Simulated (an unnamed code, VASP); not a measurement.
ZrC: VASP beside the unnamed code

```xyz
2
Lattice="0.0000 2.3346 2.3346 2.3346 0.0000 2.3346 2.3346 2.3346 0.0000" Properties=species:S:1:pos:R:3 pbc="T T T"
Zr    0.0000    0.0000    0.0000
C     2.3346    2.3346    2.3346
```

Alike in both runs: task single point; functional PBEsol; k mesh 16 × 16 × 16; occupations gaussian, width 0.1 eV; no spin polarisation.

|  | VASP | unnamed code |
| --- | --- | --- |
| version | VASP 6.6.1 | unnamed code |
| potentials or method | VASP PAW PBE potentials, release 64 (Zr_sv, C) | scalar-relativistic, plane waves, PAW |
| plane-wave cutoff (eV) | 600 | 420 |
| valence electrons in the cell | 16 | 16 |

```csv
,VASP,unnamed code,unnamed code less VASP
gap on the k mesh at the Fermi level (eV),none,none,-
pressure (GPa),0.3,0.0,-0.30
```

VASP's potentials were made for PBE, not for PBEsol. A gap of «none» marks a metal or a gap that the smearing closes. With one functional, cell and mesh, what is left measures potentials, basis and numerics.

Cost of the runs:

|  | VASP | unnamed code |
| --- | --- | --- |
| wall time | not given | 3.6 s |
| run on | 1 core | 1 thread |
| processor | Intel Xeon 8259CL | Arm Neoverse V1 |
| launch command | `mpirun -np 1 vasp_std > vasp.out` | `dft run input.yaml --threads 1 --pin off --max-ram 2560MiB --backend cpu --events-out ev --progress --plain --runs-dir out` |

Each run was timed once on a host shared with other jobs, which can slow it. A time includes anything else that the run computed. The unnamed code was a development build.
